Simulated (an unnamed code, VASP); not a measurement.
## C: VASP beside the unnamed code

File INCAR:

```
  PREC = Accurate
  ENCUT = 520
  EDIFF = 1E-6
  ISMEAR = 0
  SIGMA = 0.05
  LREAL = F
  LASPH = T
  NELM = 80
  ALGO = Normal
  ISIF = 2
  LWAVE = F
  LCHARG = T
  LELF = T
  LVHAR = T
  NBANDS = 11
```

File KPOINTS:

```
regular mesh
0
Gamma
  12 12 12
```

Contents of POSCAR:

```
C
1.0
    0.0000000000      1.8121215719      1.6730671760
    1.8121215719      0.0000000000      1.6730671760
    1.8121215719      1.8121215719      0.0000000000
C
2
Direct
    0.5000000000      0.5000000000      0.5000000000
    0.7500000000      0.7500000000      0.7500000000
```

Input for the unnamed code:

```yaml
crystal:
  lattice:
    - [0.0, 1.8121215719, 1.673067176]
    - [1.8121215719, 0.0, 1.673067176]
    - [1.8121215719, 1.8121215719, 0.0]
  atoms:
    - { symbol: C, position: [0.5, 0.5, 0.5] }
    - { symbol: C, position: [0.75, 0.75, 0.75] }
basis:
  ecutwfc: 520.0
kpoints:
  mp_grid: { grid: [12, 12, 12] }
hamiltonian:
  xc: lda
  pseudopotentials: { kind: paw, paw: { folder: soft_1 } }
scf:
  occupations: { method: gaussian, width: 0.05 }
output:
  forces: true
  stress: true
  eigenvalues: true
```

Change from the starting cell: strain +e along x and -e along y +0.0000, strain +e along z and -e/2 along x and y -0.0525.

Alike in both runs: task single point; functional LDA; k mesh 12 × 12 × 12; occupations gaussian, width 0.05 eV; no spin polarisation.

|  | VASP | unnamed code |
| --- | --- | --- |
| version | VASP 6.6.1 | unnamed code |
| potentials or method | VASP PAW LDA potentials, release 64 (C), cutoff 520 eV | scalar-relativistic, plane waves, PAW |
| valence electrons in the cell | 8 | 8 |

The unnamed code gave:

```
gap on the k mesh at the Fermi level (eV)                     : 2.22
least direct gap on the mesh (eV)                             : 4.29
pressure (GPa)                                                : 1.1
traceless stress, the component that is largest in VASP (GPa) : 46.74
```

Estimate VASP's values.

gap on the k mesh at the Fermi level (eV): 2.21; least direct gap on the mesh (eV): 4.29; pressure (GPa): 2.8; traceless stress, the component that is largest in VASP (GPa): 46.66.

LDA's correlation is that of Perdew and Zunger in VASP and of Perdew and Wang (1992) in the unnamed code.

Time and hardware:

|  | VASP | unnamed code |
| --- | --- | --- |
| wall time | not given | 1.1 s |
| run on | 1 core | 1 thread |
| processor | Intel Xeon 8259CL | Arm Neoverse V2 |
| launch command | `mpirun -np 1 vasp_std > vasp.out` | `dft run input.yaml --threads 1 --pin off --max-ram 2048MiB --backend cpu --events-out ev --progress --plain --runs-dir out` |

Each time is that of a single run on a shared host, so it is rough. A time includes anything else that the run computed. The unnamed code was a development build. These times show the scale of the cost.
